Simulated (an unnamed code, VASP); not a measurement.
**B3W in VASP and in the unnamed code**

```
B W
1.0
     0.00000    2.61510    2.61510
     2.61510    0.00000    2.61510
     2.61510    2.61510    0.00000
B W
3 1
Direct
  0.50000 0.50000 0.50000
  0.25000 0.25000 0.25000
  0.75000 0.75000 0.75000
  0.00000 0.00000 0.00000
```

Alike in both runs: functional r2SCAN; k mesh 16 × 16 × 16; occupations gaussian, width 0.1 eV; no spin polarisation.

The unnamed code relaxed the structure, and its values are those at the end. VASP's run is a single point on that final structure, the one shown.

|  | VASP | unnamed code |
| --- | --- | --- |
| version | VASP 6.6.1 | unnamed code |
| potentials or method | VASP PAW PBE potentials, release 64 (B, W_sv) | scalar-relativistic, plane waves, PAW |
| plane-wave cutoff (eV) | 550 | 500 |
| valence electrons in the cell | 23 | 23 |

|  | VASP | unnamed code | unnamed code less VASP |
| --- | --- | --- | --- |
| gap on the k mesh at the Fermi level (eV) | none | none | - |
| pressure (GPa) | 0.7 | 0.0 | -0.74 |

VASP's potentials were made for PBE, not for r2SCAN. A gap of «none» marks a metal or a gap that the smearing closes.

Neither program's run includes spin-orbit coupling.

Run times:

- unnamed code: 27 s of wall time on 1 thread of an Arm Neoverse V2, started by `dft run input.yaml --threads 1 --pin off --max-ram 2560MiB --backend cpu --events-out ev --progress --plain --runs-dir out`.

Each time is that of a single run on a host shared with other jobs, which can slow it. The unnamed code's time covers its whole relaxation, of 3 steps. The unnamed code was a development build.
